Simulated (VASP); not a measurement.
Crystal: Si.

```
Si
1.0
     2.53235    0.00000    0.00000
     0.00000    2.53235    0.00000
     0.00000    0.00000    2.53235
Si
1
Direct
  0.00000 0.00000 0.00000
```

This isn't the form of Si at room conditions, which is diamond.

Base run:

```yaml
Program: VASP 6.6.1
Functional: PBE
Potentials_or_basis: VASP PAW PBE potentials, release 64 (Si)
Cutoff: 500 eV
k_mesh: 14 × 14 × 14
Occupations: fermi-dirac, width 0.03 eV
Spin: no spin polarisation
```

Its results: band gap on the k mesh zero (bands 2 and 3 overlap by 10.31 eV); pressure 0.0 GPa.

Question: The run is repeated on the same cell with these changes: functional from PBE to r2SCAN; cutoff from 500 eV to 550 eV. What comes out?

Answer: Band gap on the k mesh zero (bands 2 and 3 overlap by 10.92 eV); pressure -0.8 GPa.

Caveats: the PAW data sets were made with another functional, which shifts forces and pressure a little (at least some runs).

Wall-clock times: PBE single point, 6.2 s; r2SCAN single point, 29 s. They ran on one MPI rank of Intel Xeon 6975P-C (Granite Rapids). Launch command: `mpirun -np 1 vasp_std > vasp.out`. The times give a sense of scale, and aren't a controlled comparison. The hosts were shared, so the times are rough.
